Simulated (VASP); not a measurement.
# Rb (Fm-3m) in VASP: single point with PBEsol

Aim: the single point of Rb with PBEsol.

Program: VASP 6.6.1. These are calculated values, not measurements. Logs are shortened: lines on timing, memory, paths and dates and some standing lists are left out, and cuts for length are marked.

**1. The cell of the first run**

Symmetry: Fm-3m, No. 225, cubic system. The conventional cell has a = 7.060 Å, b = 7.060 Å, c = 7.060 Å, α = 90.00°, β = 90.00°, γ = 90.00°.

This isn't the form of Rb at room conditions, which is bcc.

**2. Single point, PBEsol**

File INCAR:

```
PREC = Accurate ; ENCUT = 500
EDIFF = 1E-6 ; ISMEAR = -1
SIGMA = 0.05 ; LREAL = False
LASPH = True ; NELM = 120
ALGO = Normal ; ISIF = 2
LWAVE = False ; LCHARG = False
GGA = PS ; NBANDS = 10
GGA_COMPAT = False
```

File KPOINTS:

```
Automatic mesh
0
Gamma
  10 10 10
```

File POSCAR:

```
Rb
1.0
    0.0000000000      3.5300000000      3.5300000000
    3.5300000000      0.0000000000      3.5300000000
    3.5300000000      3.5300000000      0.0000000000
Rb
1
Direct
    0.0000000000      0.0000000000      0.0000000000
```

Potentials or basis: VASP PAW PBE potentials, release 64 (Rb_sv).

On the command line:

```console
cat potpaw_PBE.64/Rb_sv/POTCAR > POTCAR
mpirun -np 1 vasp_std > vasp.out
```

OUTCAR:

```text
PREC = Accurate
   ENCUT = 500
   EDIFF = 1E-6
   ISMEAR = -1
   LREAL = False
   LASPH = True
   NELM = 120
   ISIF = 2
   GGA = PS

 ion  position               nearest neighbor table
   1  0.000  0.000  0.000-

  LATTYP: Found a face centered cubic cell.
 ALAT       =     7.0600000000

  Lattice vectors:

 A1 = (   0.0000000000,   3.5300000000,   3.5300000000)
 A2 = (   3.5300000000,   0.0000000000,   3.5300000000)
 A3 = (   3.5300000000,   3.5300000000,   0.0000000000)

Analysis of symmetry for initial positions (statically):
=====================================================================
 Subroutine PRICEL returns:
 Original cell was already a primitive cell.

 Routine SETGRP: Setting up the symmetry group for a
 face centered cubic supercell.

 Subroutine GETGRP returns: Found 48 space group operations
 (whereof 48 operations were pure point group operations)
 out of a pool of 48 trial point group operations.

The static configuration has the point symmetry O_h .

Analysis of symmetry for dynamics (positions and initial velocities):
=====================================================================
 Subroutine PRICEL returns:
 Original cell was already a primitive cell.

 Routine SETGRP: Setting up the symmetry group for a
 face centered cubic supercell.

 Subroutine GETGRP returns: Found 48 space group operations
 (whereof 48 operations were pure point group operations)
 out of a pool of 48 trial point group operations.

The dynamic configuration has the point symmetry O_h .

 Subroutine INISYM returns: Found 48 space group operations
 (whereof 48 operations are pure point group operations),
 and found     1 'primitive' translations

----------------------------------------------------------------------------------------

                                     Primitive cell

  volume of cell :      87.9740

  direct lattice vectors                    reciprocal lattice vectors
     0.000000000  3.530000000  3.530000000    -0.141643059  0.141643059  0.141643059
     3.530000000  0.000000000  3.530000000     0.141643059 -0.141643059  0.141643059
     3.530000000  3.530000000  0.000000000     0.141643059  0.141643059 -0.141643059

  length of vectors
     4.992173875  4.992173875  4.992173875     0.245332976  0.245332976  0.245332976

  position of ions in fractional coordinates (direct lattice)
     0.000000000  0.000000000  0.000000000

  ion indices of the primitive-cell ions
   primitive index   ion index
                 1           1

----------------------------------------------------------------------------------------

 KPOINTS: Automatic mesh

Automatic generation of k-mesh.
 Grid dimensions read from file:
 generate k-points for:   10   10   10

 Generating k-lattice:

  Cartesian coordinates                     Fractional coordinates (reciprocal lattice)
    -0.014164306  0.014164306  0.014164306     0.100000000  0.000000000  0.000000000
     0.014164306 -0.014164306  0.014164306     0.000000000  0.100000000  0.000000000
     0.014164306  0.014164306 -0.014164306     0.000000000  0.000000000  0.100000000

  Length of vectors
     0.024533298  0.024533298  0.024533298

  Shift w.r.t. Gamma in fractional coordinates (k-lattice)
     0.000000000  0.000000000  0.000000000

 Subroutine IBZKPT returns following result:
 ===========================================

 Found     47 irreducible k-points:

 Following reciprocal coordinates:
            Coordinates               Weight
  0.000000  0.000000  0.000000      1.000000
  0.100000  0.000000  0.000000      8.000000
  0.200000  0.000000  0.000000      8.000000
  0.300000  0.000000  0.000000      8.000000
  0.400000  0.000000  0.000000      8.000000
  0.500000  0.000000  0.000000      4.000000
[... 16 lines left out ...]
  0.300000  0.300000  0.000000      6.000000
  0.400000  0.300000  0.000000     24.000000
 [... further k-points ...]
   k-points           NKPTS =     47   k-points in BZ     NKDIM =     47   number of bands    NBANDS=     10
   number of dos      NEDOS =    301   number of ions     NIONS =      1
   total plane-waves  NPLWV =  46656
   dimension x,y,z NGX =    36 NGY =   36 NGZ =   36
   dimension x,y,z NGXF=    72 NGYF=   72 NGZF=   72
   ions per type =               1
   NGX,Y,Z   is equivalent  to a cutoff of  11.99, 11.99, 11.99 a.u.
   NGXF,Y,Z  is equivalent  to a cutoff of  23.98, 23.98, 23.98 a.u.
 SYSTEM =  unknown system
   PREC   = accura    normal or accurate (medium, high low for compatibility)
   ISTART =      0    job   : 0-new  1-cont  2-samecut
   ICHARG =      2    charge: 1-file 2-atom 10-const
   ISPIN  =      1    spin polarized calculation?
   LNONCOLLINEAR =      F non collinear calculations
   LSORBIT =      F    spin-orbit coupling
   LASPH  =      T    aspherical Exc in radial PAW
   ENCUT  =  500.0 eV  36.75 Ry    6.06 a.u.   9.10  9.10  9.10*2*pi/ulx,y,z
   NELM   =    120;   NELMIN=  2; NELMDL= -5     # of ELM steps
   EDIFF  = 0.1E-05   stopping-criterion for ELM
   LREAL  =      F    real-space projection
   EDIFFG = 0.1E-04   stopping-criterion for IOM
   NSW    =      0    number of steps for IOM
   IBRION =     -1    ionic relax: 0-MD 1-quasi-New 2-CG
   NFREE  =      0    steps in history (QN), initial steepest desc. (CG)
   ISIF   =      2    stress and relaxation
   ISYM   =      2    0-nonsym 1-usesym 2-fastsym
   POTIM  = 0.5000    time-step for ionic-motion
   TEBEG  =    0.0;   TEEND  =   0.0 temperature during run
   PSTRESS=    0.0 pullay stress
   NELECT =       9.0000    total number of electrons
   NUPDOWN=      -1.0000    fix difference up-down
   EMIN   =  10.00;   EMAX   =-10.00  energy-range for DOS
   EFERMI =   0.00;   METHOD = LEGACY
   ISMEAR =    -1;   SIGMA  =   0.05  broadening in eV -4-tet -1-fermi 0-gaus
   EFERMI_NEDOS =   21; number of points for ismear=-14 and -15
   IALGO  =     38    algorithm
   IMIX   =      4    mixing-type and parameters
     AMIX     =   0.40;   BMIX     =  1.00
     AMIX_MAG =   1.60;   BMIX_MAG =  1.00
  volume/ion in A,a.u.               =      87.97       593.68
  Fermi-wavevector in a.u.,A,eV,Ry     =   0.765663  1.446893  7.976276  0.586240
  Thomas-Fermi vector in A             =   1.865833
   LORBIT       =      0    0 simple, 1 ext, 2 COOP (PROOUT), +10 PAW based schemes
   GGA     = PS    functional components
   LHFCALC =     F    Hartree Fock is set to
   AEXX    =    0.0000 exact exchange contribution
   IVDW    =     0    specifies the selected vdW correction
   LEPSILON=     F    determine dielectric tensor
   LRPA    =     F    only Hartree local field effects (RPA)
 non-spin polarized calculation
  energy-cutoff  :      500.00
  volume of cell :       87.97
 maximum number of plane-waves:      2252
   NGX = 19   NGY = 19   NGZ = 19

 number of electron       9.0000000 magnetization

 Free energy of the ion-electron system (eV)
  ---------------------------------------------------
  ext. energy  EPLUGINS =         0.00000000
  ---------------------------------------------------
  free energy    TOTEN  =        -1.02866503 eV

  energy without entropy =       -1.02080291  energy(sigma->0) =       -1.02473397

 E-fermi :  -0.0074     XC(G=0):  -5.6052

 val. band max:       -0.0159533047   @ k =   0.5000   0.3000   0.1000
 cond. band min:       0.0814821239   @ k =   0.4000   0.4000   0.0000
 fundamental gap:      0.0974354286
 Fermi energy:        -0.0074048765

 k-point     1 :       0.0000    0.0000    0.0000
  band No.  band energies     occupation
      1     -28.8127      2.00000
      2     -12.8574      2.00000
      3     -12.8574      2.00000
      4     -12.8574      2.00000
      5      -2.0008      2.00000
      6       3.6467      0.00000
      7       3.6467      0.00000
      8       3.6467      0.00000
      9       5.0235      0.00000
     10       5.0235      0.00000

 k-point     2 :       0.1000    0.0000    0.0000
  band No.  band energies     occupation
      1     -28.8123      2.00000
      2     -12.8678      2.00000
      3     -12.8588      2.00000
      4     -12.8588      2.00000
      5      -1.8857      2.00000
      6       3.3342      0.00000
      7       3.6958      0.00000
      8       3.6958      0.00000
      9       4.8913      0.00000
     10       4.8913      0.00000

 k-point     3 :       0.2000    0.0000    0.0000
  band No.  band energies     occupation
      1     -28.8112      2.00000
      2     -12.8950      2.00000
      3     -12.8624      2.00000
      4     -12.8624      2.00000
      5      -1.5511      2.00000
      6       2.6953      0.00000
      7       3.7488      0.00000
      8       3.7488      0.00000
      9       4.7725      0.00000
     10       4.7725      0.00000

 k-point     4 :       0.3000    0.0000    0.0000
  band No.  band energies     occupation
      1     -28.8098      2.00000
      2     -12.9282      2.00000
      3     -12.8670      2.00000
      4     -12.8670      2.00000
      5      -1.0296      2.00000
      6       1.9795      0.00000
      7       3.6417      0.00000
      8       3.6417      0.00000
      9       5.0290      0.00000
     10       5.0290      0.00000
[... 222 lines left out ...]
 k-point    22 :      -0.2000    0.2000    0.0000
  band No.  band energies     occupation
      1     -28.8093      2.00000
      2     -12.9230      2.00000
      3     -12.8871      2.00000
      4     -12.8665      2.00000
      5      -0.8523      2.00000
      6       2.1908      0.00000
      7       2.7739      0.00000
      8       3.9678      0.00000
      9       4.3715      0.00000
     10       5.6019      0.00000

 k-point    23 :       0.3000    0.3000    0.0000
  band No.  band energies     occupation
      1     -28.8088      2.00000
      2     -12.9249      2.00000
      3     -12.8829      2.00000
      4     -12.8829      2.00000
      5      -0.7244      2.00000
      6       2.2486      0.00000
      7       2.6966      0.00000
      8       4.0612      0.00000
      9       4.0612      0.00000
     10       5.6039      0.00000

 k-point    24 :       0.4000    0.3000    0.0000
  band No.  band energies     occupation
      1     -28.8079      2.00000
      2     -12.9391      2.00000
      3     -12.8906      2.00000
      4     -12.8873      2.00000
      5      -0.2622      1.98782
      6       1.9919      0.00000
      7       2.3010      0.00000
      8       4.1300      0.00000
      9       4.2201      0.00000
     10       5.8616      0.00000

 [... further k-points ...]

------------------------ aborting loop because EDIFF is reached ----------------------------------------

  FORCE on cell =-STRESS in cart. coord.  units (eV):
  Direction    XX          YY          ZZ          XY          YZ          ZX
  --------------------------------------------------------------------------------------
  -------------------------------------------------------------------------------------
  Total       -0.0222822     -0.0222822     -0.0222822     -0.0000000      0.0000000      0.0000000
  in kB       -0.4058022     -0.4058022     -0.4058022     -0.0000000      0.0000000      0.0000000
  external PRESSURE =      -0.4058022 kB  Pullay stress =       0.0000000 kB

 VOLUME and BASIS-vectors are now :
 -----------------------------------------------------------------------------
  energy-cutoff  :      500.00
  volume of cell :       87.97
      direct lattice vectors                 reciprocal lattice vectors
     0.000000000  3.530000000  3.530000000    -0.141643059  0.141643059  0.141643059
     3.530000000  0.000000000  3.530000000     0.141643059 -0.141643059  0.141643059
     3.530000000  3.530000000  0.000000000     0.141643059  0.141643059 -0.141643059

 POSITION                                       TOTAL-FORCE (eV/Angst)
 -----------------------------------------------------------------------------------
      0.00000      0.00000      0.00000         0.000000     -0.000000      0.000000
 -----------------------------------------------------------------------------------
    total drift:                               -0.000000      0.000000      0.000000

  FREE ENERGIE OF THE ION-ELECTRON SYSTEM (eV)
  ---------------------------------------------------
  free  energy   TOTEN  =        -1.0286650344 eV

  energy  without entropy=       -1.0208029144  energy(sigma->0) =       -1.02473397
```

Wall time 33 s (1 thread of Intel Xeon 8481C, shared host); peak memory 0.21 GiB.

Results:

```
Free energy            : -1.0287 eV
Pressure               : 0.0 GPa
Band gap on the k mesh : zero (an odd number of electrons rules out a gap without spin polarisation)
```

Levels at points of the mesh, in eV from the Fermi level:
| k point | band 2 | band 3 | band 4 | band 5 | band 6 | band 7 | band 8 | band 9 |
| --- | --- | --- | --- | --- | --- | --- | --- | --- |
| (0.00, 0.00, 0.00) | -12.85 | -12.85 | -12.85 | -1.99 | 3.65 | 3.65 | 3.65 | 5.03 |
| (0.50, 0.00, 0.00) | -12.96 | -12.86 | -12.86 | 0.15 | 0.71 | 3.44 | 3.44 | 5.74 |
| (0.50, 0.50, 0.00) | -12.95 | -12.89 | -12.89 | 0.64 | 1.47 | 1.84 | 4.62 | 4.62 |

Caveat: the PAW data sets were made with another functional, which shifts forces and pressure a little.

The gap in the log of VASP goes by the Fermi energy; the results here count the filled bands.